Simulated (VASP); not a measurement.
# CN2O (P-42_1m) in VASP: single point with PBE+D3(BJ)

Aim: the single point of CN2O with PBE+D3(BJ).

Everything below comes from runs of VASP 6.6.1. Logs are shortened: lines on timing, memory, paths and dates and some standing lists are left out, and cuts for length are marked.

### 1 The cell of the first run

Symmetry: P-42_1m, No. 113, tetragonal system. Conventional cell: a = 4.416 Å, b = 4.416 Å, c = 6.280 Å, α = 90.00°, β = 90.00°, γ = 90.00°. Within 1.6 Å of C (site symmetry 2mm) lie 1 O at 1.20 Å and 2 N at 1.38 Å. N (site symmetry m) has 1 N at 1.32 Å and 1 C at 1.38 Å within 1.8 Å. O (site symmetry 2mm) has 1 C at 1.20 Å within 1.6 Å.

### 2 Single point, PBE+D3(BJ)

The input, INCAR:

```
  PREC = Accurate
  ENCUT = 520
  EDIFF = 1E-6
  ISMEAR = 0
  SIGMA = 0.02
  LREAL = Auto
  LASPH = True
  NELM = 100
  ALGO = Normal
  ISIF = 2
  LWAVE = False
  LCHARG = False
  GGA = PE
  IVDW = 12
  NBANDS = 54
  ISYM = 0
```

The input, KPOINTS:

```
Automatic mesh
0
Gamma
  2 2 2
  0.5 0.5 0.5
```

The input, POSCAR:

```
CN2O
1.0
    4.4160387714     -4.4160387714      0.0000000000
    4.4160387714      4.4160387714      0.0000000000
    0.0000000000      0.0000000000      6.2799210054
C N O
4 8 4
Direct
    0.7500000000      0.2500000000      0.3615047159
    0.2500000000      0.7500000000      0.3615047159
    0.2500000000      0.2500000000      0.6384952841
    0.7500000000      0.7500000000      0.6384952841
    0.1446453523      0.7500000000      0.1675803297
    0.6446453523      0.2500000000      0.1675803297
    0.2500000000      0.3553546477      0.8324196703
    0.7500000000      0.8553546477      0.8324196703
    0.8553546477      0.2500000000      0.1675803297
    0.3553546477      0.7500000000      0.1675803297
    0.7500000000      0.6446453523      0.8324196703
    0.2500000000      0.1446453523      0.8324196703
    0.7500000000      0.2500000000      0.5523353433
    0.2500000000      0.7500000000      0.5523353433
    0.2500000000      0.2500000000      0.4476646567
    0.7500000000      0.7500000000      0.4476646567
```

Potentials or basis: VASP PAW PBE potentials, release 64 (C, N, O).

Command:

```bash
> cat potpaw_PBE.64/C/POTCAR potpaw_PBE.64/N/POTCAR potpaw_PBE.64/O/POTCAR > POTCAR
> mpirun -np 1 vasp_std > vasp.out
```

OUTCAR:

```text
PREC = Accurate
   ENCUT = 520
   EDIFF = 1E-6
   ISMEAR = 0
   LREAL = Auto
   LASPH = True
   NELM = 100
   ISIF = 2
   GGA = PE
   IVDW = 12
   ISYM = 0
 IVDW          = 12

 ion  position               nearest neighbor table
   1  0.750  0.250  0.362-  13 1.20   9 1.38   6 1.38
   2  0.250  0.750  0.362-  14 1.20  10 1.38   5 1.38
   3  0.250  0.250  0.638-  15 1.20  12 1.38   7 1.38
   4  0.750  0.750  0.638-  16 1.20  11 1.38   8 1.38
   5  0.145  0.750  0.168-  10 1.32   2 1.38
   6  0.645  0.250  0.168-   9 1.32   1 1.38
   7  0.250  0.355  0.832-  12 1.32   3 1.38
   8  0.750  0.855  0.832-  11 1.32   4 1.38
   9  0.855  0.250  0.168-   6 1.32   1 1.38
  10  0.355  0.750  0.168-   5 1.32   2 1.38
  11  0.750  0.645  0.832-   8 1.32   4 1.38
  12  0.250  0.145  0.832-   7 1.32   3 1.38
  13  0.750  0.250  0.552-   1 1.20
  14  0.250  0.750  0.552-   2 1.20
  15  0.250  0.250  0.448-   3 1.20
  16  0.750  0.750  0.448-   4 1.20

IMPORTANT INFORMATION: All symmetrisations will be switched off!
NOSYMM: (Re-)initialisation of all symmetry stuff for point group C_1.

----------------------------------------------------------------------------------------

                                     Primitive cell

  volume of cell :     244.9345

  direct lattice vectors                    reciprocal lattice vectors
     4.416038771 -4.416038771  0.000000000     0.113223644 -0.113223644  0.000000000
     4.416038771  4.416038771  0.000000000     0.113223644  0.113223644  0.000000000
     0.000000000  0.000000000  6.279921005     0.000000000  0.000000000  0.159237672

  length of vectors
     6.245221922  6.245221922  6.279921005     0.160122412  0.160122412  0.159237672

  position of ions in fractional coordinates (direct lattice)
     0.750000000  0.250000000  0.361504716
     0.250000000  0.750000000  0.361504716
     0.250000000  0.250000000  0.638495284
     0.750000000  0.750000000  0.638495284
     0.144645352  0.750000000  0.167580330
     0.644645352  0.250000000  0.167580330
[... 8 lines left out ...]
     0.250000000  0.250000000  0.447664657
     0.750000000  0.750000000  0.447664657

  ion indices of the primitive-cell ions
   primitive index   ion index
                 1           1
                 2           2
                 3           3
                 4           4
                 5           5
                 6           6
[... 8 lines left out ...]
                15          15
                16          16

----------------------------------------------------------------------------------------

 KPOINTS: Automatic mesh
[... 54 lines left out ...]
   ISYM   =      0    0-nonsym 1-usesym 2-fastsym
   POTIM  = 0.5000    time-step for ionic-motion
   TEBEG  =    0.0;   TEEND  =   0.0 temperature during run
   PSTRESS=    0.0 pullay stress
   NELECT =      80.0000    total number of electrons
   NUPDOWN=      -1.0000    fix difference up-down
   EMIN   =  10.00;   EMAX   =-10.00  energy-range for DOS
   EFERMI =   0.00;   METHOD = LEGACY
   ISMEAR =     0;   SIGMA  =   0.02  broadening in eV -4-tet -1-fermi 0-gaus
   EFERMI_NEDOS =   21; number of points for ismear=-14 and -15
   IALGO  =     38    algorithm
   IMIX   =      4    mixing-type and parameters
     AMIX     =   0.40;   BMIX     =  1.00
     AMIX_MAG =   1.60;   BMIX_MAG =  1.00
  volume/ion in A,a.u.               =      15.31       103.31
  Fermi-wavevector in a.u.,A,eV,Ry     =   1.127426  2.130527 17.294232  1.271090
  Thomas-Fermi vector in A             =   2.264112
   LORBIT       =      0    0 simple, 1 ext, 2 COOP (PROOUT), +10 PAW based schemes
   GGA     = PE    functional components
   LHFCALC =     F    Hartree Fock is set to
   AEXX    =    0.0000 exact exchange contribution
   IVDW    =    12    specifies the selected vdW correction
   LEPSILON=     F    determine dielectric tensor
   LRPA    =     F    only Hartree local field effects (RPA)
 non-spin polarized calculation
 Gauss-broadening in eV      SIGMA  =   0.02
  energy-cutoff  :      520.00
  volume of cell :      244.93
 maximum number of plane-waves:      6595
 NGX is ok and might be reduce to    48

 number of electron      79.9999996 magnetization

 Free energy of the ion-electron system (eV)
  ---------------------------------------------------
  ext. energy  EPLUGINS =         0.00000000
  ---------------------------------------------------
  free energy    TOTEN  =      -114.80074271 eV

  energy without entropy =     -114.80074271  energy(sigma->0) =     -114.80074271

 E-fermi :  -1.2673     XC(G=0):  -7.6994

 val. band max:       -1.4061189407   @ k =  -0.2500  -0.2500   0.2500
 cond. band min:      -0.0795051947   @ k =  -0.2500   0.2500   0.2500
 fundamental gap:      1.3266137460
 Fermi energy:        -1.2673072765

 k-point     1 :       0.2500    0.2500    0.2500
  band No.  band energies     occupation
      1     -24.8834      2.00000
      2     -24.8578      2.00000
      3     -24.8578      2.00000
      4     -24.8467      2.00000
      5     -22.3720      2.00000
      6     -22.2987      2.00000
[... 209 lines left out ...]
     51       6.1933      0.00000
     52       6.9688      0.00000
 [bands above 52 left out]

------------------------ aborting loop because EDIFF is reached ----------------------------------------

 Edisp (eV)   -1.14560

 E8    (eV) :    -0.2862

  FORCE on cell =-STRESS in cart. coord.  units (eV):
  Direction    XX          YY          ZZ          XY          YZ          ZX
  --------------------------------------------------------------------------------------
  -------------------------------------------------------------------------------------
  Total       0.41995     0.41995     3.23956    -0.00001     0.00001     0.00001
  in kB       2.74702     2.74701    21.19078    -0.00008     0.00005     0.00009
  external pressure =        8.89 kB  Pullay stress =        0.00 kB

 VOLUME and BASIS-vectors are now :
 -----------------------------------------------------------------------------
  energy-cutoff  :      520.00
  volume of cell :      244.93
      direct lattice vectors                 reciprocal lattice vectors
     4.416038771 -4.416038771  0.000000000     0.113223644 -0.113223644  0.000000000
     4.416038771  4.416038771  0.000000000     0.113223644  0.113223644  0.000000000
     0.000000000  0.000000000  6.279921005     0.000000000  0.000000000  0.159237672

 POSITION                                       TOTAL-FORCE (eV/Angst)
 -----------------------------------------------------------------------------------
      4.41604     -2.20802      2.27022         0.000001     -0.000002     -0.292580
      4.41604      2.20802      2.27022        -0.000003      0.000006     -0.292486
      2.20802      0.00000      4.00970        -0.000005      0.000002      0.292570
      6.62406      0.00000      4.00970         0.000001     -0.000000      0.292479
      3.95079      2.67327      1.05239        -0.221570      0.221574     -0.113862
      3.95079     -1.74277      1.05239        -0.221517      0.221517     -0.113918
[... 8 lines left out ...]
      2.20802      0.00000      2.81130        -0.000008      0.000004     -0.497877
      6.62406      0.00000      2.81130         0.000002     -0.000000     -0.497741
 -----------------------------------------------------------------------------------
    total drift:                                0.000010     -0.000021      0.000024

  FREE ENERGIE OF THE ION-ELECTRON SYSTEM (eV)
  ---------------------------------------------------
  free  energy   TOTEN  =      -115.9463471471 eV

  energy  without entropy=     -115.9463471471  energy(sigma->0) =     -115.94634715
```

OSZICAR:

```text
N       E                     dE             d eps       ncg     rms          rms(c)
DAV:   1     0.522596391355E+03    0.52260E+03   -0.40730E+04   440   0.133E+03
DAV:   2    -0.752556532536E+02   -0.59785E+03   -0.57604E+03   554   0.314E+02
DAV:   3    -0.121143596256E+03   -0.45888E+02   -0.45104E+02   512   0.929E+01
DAV:   4    -0.121963372332E+03   -0.81978E+00   -0.81688E+00   528   0.132E+01
DAV:   5    -0.121988141918E+03   -0.24770E-01   -0.24759E-01   528   0.206E+00    0.214E+01
DAV:   6    -0.115683912253E+03    0.63042E+01   -0.17478E+01   474   0.232E+01    0.108E+01
DAV:   7    -0.114995018752E+03    0.68889E+00   -0.22451E+00   512   0.825E+00    0.600E+00
DAV:   8    -0.114828973909E+03    0.16604E+00   -0.11305E+00   480   0.496E+00    0.139E+00
DAV:   9    -0.114797859297E+03    0.31115E-01   -0.13064E-01   568   0.234E+00    0.606E-01
DAV:  10    -0.114800282599E+03   -0.24233E-02   -0.27566E-02   512   0.745E-01    0.152E-01
DAV:  11    -0.114800534856E+03   -0.25226E-03   -0.16668E-03   552   0.206E-01    0.575E-02
DAV:  12    -0.114800723333E+03   -0.18848E-03   -0.35887E-04   512   0.923E-02    0.200E-02
DAV:  13    -0.114800740359E+03   -0.17026E-04   -0.41441E-05   512   0.326E-02    0.655E-03
DAV:  14    -0.114800742174E+03   -0.18151E-05   -0.62133E-06   512   0.130E-02    0.444E-03
DAV:  15    -0.114800742714E+03   -0.54036E-06   -0.10023E-06   288   0.599E-03
   1 F= -.11594635E+03 E0= -.11594635E+03  d E =-.135501E-22
```

Wall time 58 s (1 thread of Intel Xeon Platinum 8124M at 3.00GHz (Skylake/Cascade Lake), shared host); peak memory 0.33 GiB.

Results:

| Item | Value |
| --- | --- |
| Free energy | -115.9463 eV |
| Pressure | 0.9 GPa |
| Largest force | 0.498 eV/Å |
| Band gap on the k mesh | 1.33 eV |
| Dispersion energy per atom | -0.072 eV |

Forces on the atoms (eV/Å):
```
C    0.000  0.000 -0.293
C    0.000  0.000 -0.292
C    0.000  0.000  0.293
C    0.000  0.000  0.292
N   -0.222  0.222 -0.114
N   -0.222  0.222 -0.114
N    0.222  0.222  0.114
N    0.222  0.222  0.114
N    0.222 -0.222 -0.114
N    0.222 -0.222 -0.114
N   -0.222 -0.222  0.114
N   -0.222 -0.222  0.114
O    0.000  0.000  0.498
O    0.000  0.000  0.498
O    0.000  0.000 -0.498
O    0.000  0.000 -0.498
```

Levels at points of the mesh, in eV from the valence-band top:
```tsv
k point	band 37	band 38	band 39	band 40	band 41	band 42	band 43	band 44
(0.25, 0.25, 0.25)	-0.05	-0.05	-0.01	0.00	1.33	1.73	1.89	1.89
```

Caveat: a shifted mesh leaves out Γ, where band edges can lie. A k mesh can miss the band edges.
